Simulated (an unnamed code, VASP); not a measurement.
# CoO: VASP beside the unnamed code

INCAR

```
PREC     = Accurate       # precision mode
ENCUT    = 700            # plane-wave cutoff, eV
EDIFF    = 1E-6           # SCF threshold, eV
ISMEAR   = -1             # smearing method
SIGMA    = 0.05           # smearing width, eV
LREAL    = False          # projectors in reciprocal space
LASPH    = True           # aspherical terms in the spheres
NELM     = 200            # most SCF steps
ALGO     = Normal         # electronic algorithm
ISIF     = 2              # what is computed and relaxed
LWAVE    = False          # write WAVECAR
LCHARG   = True           # write CHGCAR
ISPIN    = 2              # spin polarisation
MAGMOM   = 3 3 0 0        # initial moments
LORBIT   = 11             # projections on sites
NUPDOWN  = 6.0            # fixed moment
LMAXMIX  = 4              # l up to which the mixer works
GGA      = PE             # functional
LELF     = True           # ELF
LVHAR    = True         
NBANDS   = 35             # bands
GGA_COMPAT= False
```

The input KPOINTS:

```
regular mesh
0
Gamma
  8 8 5
```

File POSCAR:

```
CoO
1.0
    3.1976457435      0.0000000000      0.0000000000
   -1.5988228718      2.7692424462      0.0000000000
    0.0000000000      0.0000000000      5.2287097100
Co O
2 2
Direct
    0.3333333333      0.6666666667      0.5033624100
    0.0000000000      0.0000000000      0.0034741400
    0.3333333333      0.6666666667      0.8715556000
    0.0000000000      0.0000000000      0.3716088500
```

File input.yaml:

```yaml
crystal:
  lattice:
    - [3.1976457435, 0.0, 0.0]
    - [-1.5988228718, 2.7692424462, 0.0]
    - [0.0, 0.0, 5.22870971]
  atoms:
    - { symbol: Co, position: [0.3333333333, 0.6666666667, 0.50336241], spin: 3.0 }
    - { symbol: Co, position: [0.0, 0.0, 0.00347414], spin: 3.0 }
    - { symbol: O, position: [0.3333333333, 0.6666666667, 0.8715556] }
    - { symbol: O, position: [0.0, 0.0, 0.37160885] }
hamiltonian:
  xc: pbe
  pseudopotentials: { kind: paw }
magnetization:
  spin_polarized: true
  initial_magnetization: 6.0
  spin_locking: { lock_magnetization: hard }
kpoints:
  mp_grid: { grid: [8, 8, 5] }
scf:
  occupations: { method: fermi_dirac, width: 0.05 }
  lower_state_search: "off"
output:
  forces: true
  stress: true
  eigenvalues: true
```

Alike in both runs: task single point; functional PBE; k mesh 8 × 8 × 5; occupations fermi-dirac, width 0.05 eV; collinear spin; fixed moment 6 μB.

|  | VASP | unnamed code |
| --- | --- | --- |
| version | VASP 6.6.1 | unnamed code |
| potentials or method | VASP PAW PBE potentials, release 64 (Co_sv, O) | unnamed-code PAW |
| plane-wave cutoff (eV) | 700 | 420 |
| valence electrons in the cell | 46 | 46 |

The unnamed code gave:

- pressure (GPa): 2.3
- traceless stress, the component that is largest in VASP (GPa): 2.01
- rms of the force components (eV/Å): 0.166
- net moment per atom (μB): 1.50
- size of the moment on the site where the two differ most (μB): 2.36

Problem. What did VASP give for the same quantities?

Solution. Pressure (GPa): 1.6; traceless stress, the component that is largest in VASP (GPa): 1.98; rms of the force components (eV/Å): 0.168; net moment per atom (μB): 1.50; size of the moment on the site where the two differ most (μB): 2.48.

Site moments also hang on the region over which each program counts them. Atom by atom the forces differ by 0.002 eV/Å (rms over components).

How long it took:

|  | VASP | unnamed code |
| --- | --- | --- |
| wall time | not given | 16 s |
| run on | 1 core | 2 threads |
| processor | Intel Xeon Platinum 8259CL (Skylake/Cascade Lake) | Arm Neoverse N1 |
| launch command | `mpirun -np 1 vasp_std > vasp.out` | `dft run input.yaml --threads 2 --pin off --max-ram 5632MiB --backend cpu --events-out ev --progress --plain --runs-dir out` |

Each run was timed once on a host shared with other jobs, which can slow it. A run may also have computed things that aren't shown. The unnamed code was a development build.
